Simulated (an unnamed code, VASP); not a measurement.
# Two plane-wave programs on TaSi3

Contents of INCAR:

```
ALGO = Normal
EDIFF = 1E-7
EDIFFG = -0.04
ENCUT = 500
GGA = PE
GGA_COMPAT = F
IBRION = 2
ISIF = 3
ISMEAR = 0
LASPH = T
LCHARG = F
LREAL = F
LWAVE = F
NELM = 120
NELMIN = 4
NSW = 90
PREC = Accurate
SIGMA = 0.1
```

Contents of KPOINTS:

```
k-points
0
Gamma
  4 4 4
```

The input POSCAR:

```
TaSi3
1.0
    0.0000000000      3.2724198790      3.2724198790
    3.2724198790      0.0000000000      3.2724198790
    3.2724198790      3.2724198790      0.0000000000
Ta Si
1 3
Direct
    0.0000000000      0.0000000000      0.0000000000
    0.5000000000      0.5000000000      0.5000000000
    0.2500000000      0.2500000000      0.2500000000
    0.7500000000      0.7500000000      0.7500000000
```

Input for the unnamed code:

```yaml
crystal:
  lattice:
    - [0.0, 3.272419879, 3.272419879]
    - [3.272419879, 0.0, 3.272419879]
    - [3.272419879, 3.272419879, 0.0]
  atoms:
    - { symbol: Ta, position: [0.0, 0.0, 0.0] }
    - { symbol: Si, position: [0.5, 0.5, 0.5] }
    - { symbol: Si, position: [0.25, 0.25, 0.25] }
    - { symbol: Si, position: [0.75, 0.75, 0.75] }
basis:
  ecutwfc: 420
kpoints:
  mp_grid: { grid: [4, 4, 4] }
hamiltonian:
  xc: pbe
scf:
  occupations: { method: gaussian, width: 0.1 }
  lower_state_search: "off"
output:
  forces: true
  stress: true
  eigenvalues: true
relax:
  adjacent_minimum: "off"
  f_tol: 0.04
  max_steps: 70
  cell: { stress_tol: 0.4 }
```

Alike in both runs: task relaxation of cell and atoms; functional PBE; k mesh 4 × 4 × 4; occupations gaussian, width 0.1 eV; no spin polarisation.

```csv
,VASP,unnamed code
version,VASP 6.6.1,unnamed code
potentials or method,"VASP PAW PBE potentials, release 64 (Ta_pv, Si), cutoff 500 eV","scalar-relativistic, plane waves, PAW"
valence electrons in the cell,23,25
```

The unnamed code gave:

```
gap on the k mesh at the Fermi level, each at its own relaxed structure (eV) : none
relaxed volume (Å³/atom)                                                     : 15.52
relaxed cell length with the largest relative difference (Å)                 : 4.445
```

What did VASP give for the same quantities?

gap on the k mesh at the Fermi level, each at its own relaxed structure (eV): none; relaxed volume (Å³/atom): 15.49; relaxed cell length with the largest relative difference (Å): 4.442.

A gap of «none» marks a metal or a gap that the smearing closes. VASP's potentials hold 23 valence electrons a cell and the unnamed code's 25, so a difference there can come from the potentials and not from the codes.

The k mesh is coarse, so the values compare programs but aren't converged. Spin-orbit coupling is off throughout.

How long it took:

- unnamed code: 3.8 s of wall time on 1 thread of an Arm Neoverse V1, started by `dft run input.yaml --threads 1 --pin off --max-ram 2560MiB --backend cpu --events-out ev --progress --plain --runs-dir out`.

Each run was timed once on a host shared with other jobs, which can slow it. The unnamed code's time covers its whole relaxation, of 4 steps. The unnamed code was a development build.
